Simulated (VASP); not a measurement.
Set up this calculation in VASP 6.6.1, as the native input.

```yaml
Task: single point
Functional: r2SCAN
Potentials_or_basis: VASP PAW PBE potentials, release 64 (K_sv, Al)
Cutoff: 550 eV
k_mesh: 10 × 10 × 10
Occupations: fermi-dirac, width 0.1 eV
Spin: no spin polarisation
Dipole_correction: no
Further_INCAR_settings: ALGO = Normal; EDIFF = 1e-06; NBANDS = 13
```

The system is KAl.

```
K Al
1.0
     0.00000    2.99735    2.99735
     2.99735    0.00000    2.99735
     2.99735    2.99735    0.00000
K Al
1 1
Cartesian
  0.0000 0.0000 0.0000
  2.9974 2.9974 2.9974
```

One way to write it, as run:

POSCAR

```
KAl
1.0
    0.0000000000      2.9973530000      2.9973530000
    2.9973530000      0.0000000000      2.9973530000
    2.9973530000      2.9973530000      0.0000000000
K Al
1 1
Direct
    0.0000000000      0.0000000000      0.0000000000
    0.5000000000      0.5000000000      0.5000000000
```

INCAR.step1

```
  PREC = Accurate
  ENCUT = 550
  ISMEAR = -1
  SIGMA = 0.1
  LREAL = False
  LASPH = True
  NELM = 120
  NBANDS = 13
  GGA = PE
  ALGO = Normal
  EDIFF = 1E-5
  LWAVE = True
  LCHARG = False
  GGA_COMPAT = False
```

INCAR.step2

```
  PREC = Accurate
  ENCUT = 550
  EDIFF = 1E-6
  ISMEAR = -1
  SIGMA = 0.1
  LREAL = False
  LASPH = True
  NELM = 120
  ALGO = Normal
  ISIF = 2
  LWAVE = False
  LCHARG = False
  METAGGA = R2SCAN
  LMIXTAU = True
  NBANDS = 13
  ISTART = 1
  GGA_COMPAT = False
```

KPOINTS

```
Automatic mesh
0
Gamma
  10 10 10
```

Potentials or basis: VASP PAW PBE potentials, release 64 (K_sv, Al).

The run is started by

```sh
$ cat potpaw_PBE.64/K_sv/POTCAR potpaw_PBE.64/Al/POTCAR > POTCAR
$ cp INCAR.step1 INCAR
$ mpirun -np 1 vasp_std > vasp.out
$ cp INCAR.step2 INCAR
$ mpirun -np 1 vasp_std > vasp.out
```

Results of the run:

```
Pressure               : 13.6 GPa
Band gap on the k mesh : zero (bands 6 and 7 overlap by 4.20 eV)
```

Caveat: the cell stands under pressure; the PAW data sets were made with another functional, which shifts forces and pressure a little.

Run time: 79 s on 1 thread of Intel Xeon 8481C (shared host), peak memory 0.2 GiB.
